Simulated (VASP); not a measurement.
Here is a VASP 6.6.1 calculation.

Contents of INCAR:

```
SYSTEM = AlGaAs2
  ALGO = Normal
  EDIFF = 1E-7
  ENCUT = 520
  GGA = PE
  ISIF = 2
  ISMEAR = -1
  LASPH = .True.
  LCHARG = .False.
  LREAL = .False.
  LWAVE = .False.
  NBANDS = 21
  NELM = 80
  PREC = Accurate
  SIGMA = 0.146
```

The input KPOINTS:

```
k-points
0
Gamma
  4 4 4
  0 0 0
```

The input POSCAR:

```
AlGaAs2
1.0
    1.8584258963      1.0729626915      6.2356433369
   -1.8584258963      1.0729626915      6.2356433369
    0.0000000000     -2.1459253830      6.2356433369
Al Ga As
1 1 2
Direct
    1.0225051998     -0.0183977514     -0.0107087459
    0.4782101573      0.4766852108      0.5354017028
    0.2420684780      0.2405403029      0.2948253567
    0.7864756710      0.7579590645      0.6882787549
```

Potentials or basis: VASP PAW PBE potentials, release 64 (Al, Ga_d, As).

The run is started by

```bash
$ cat potpaw_PBE.64/Al/POTCAR potpaw_PBE.64/Ga_d/POTCAR potpaw_PBE.64/As/POTCAR > POTCAR
$ mpirun -np 1 vasp_std > vasp.out
```

(1) Predict the band gap on the k mesh.

(2) What does it give for the pressure?

(3) Estimate the largest force.

## Answers

(1) zero (bands 13 and 14 overlap by 1.23 eV).

(2) 5.4 GPa.

(3) 0.938 eV/Å.

Caveat: the k points lie up to 0.50 Å⁻¹ apart, too coarse for converged energies and pressures of a metal; the atoms stand as in a frame of molecular dynamics.

Timing: the PBE single point behind this (4 atoms in its input) took 4.8 min (wall time) on one MPI rank of Intel Xeon 8259CL. The host was shared with other jobs.
